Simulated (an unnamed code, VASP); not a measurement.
**Ti2C in VASP and in the unnamed code**

```
Ti C
1.0
     0.00000    4.22218    4.22218
     4.22218    0.00000    4.22218
     4.22218    4.22218    0.00000
Ti C
8 4
Direct
  0.86177 0.37941 0.37941
  0.37941 0.37941 0.37941
  0.37941 0.37941 0.86177
  0.87059 0.38823 0.87059
  0.87059 0.87059 0.87059
  0.38823 0.87059 0.87059
  0.87059 0.87059 0.38823
  0.37941 0.86177 0.37941
  0.62500 0.62500 0.62500
  0.12500 0.62500 0.62500
  0.62500 0.62500 0.12500
  0.62500 0.12500 0.62500
```

Alike in both runs: functional r2SCAN; k mesh 8 × 8 × 8; occupations gaussian, width 0.1 eV; no spin polarisation.

The unnamed code relaxed the structure, and its values are those at the end. VASP's run is a single point on that final structure, the one shown.

```csv
,VASP,unnamed code
version,VASP 6.6.1,unnamed code
potentials or method,"VASP PAW PBE potentials, release 64 (Ti_sv, C)","scalar-relativistic, plane waves, PAW"
plane-wave cutoff (eV),520,500
valence electrons in the cell,112,112
```

The unnamed code gave:

* gap on the k mesh at the Fermi level (eV): none
* pressure (GPa): 10.4
* rms of the force components (eV/Å): 0.001

Q: Estimate VASP's values.

A: gap on the k mesh at the Fermi level (eV): none; pressure (GPa): 11.2; rms of the force components (eV/Å): 0.043.

VASP's potentials were made for PBE, not for r2SCAN. A gap of «none» marks a metal or a gap that the smearing closes. The functional is the same, so the differences come from potentials, cutoffs and numerics. The unnamed code's warnings: stress scf threshold loose.

Time and hardware:

- unnamed code: 60 s of wall time on 2 threads of a virtual AMD Turin (Zen 5), started by `dft run input.yaml --threads 2 --pin off --max-ram 5120MiB --backend cpu --events-out ev --progress --plain --runs-dir out`.

Each run was timed once on a host shared with other jobs, which can slow it. The unnamed code's time covers its whole relaxation, of 3 steps. The unnamed code was a development build. These times show the scale of the cost.
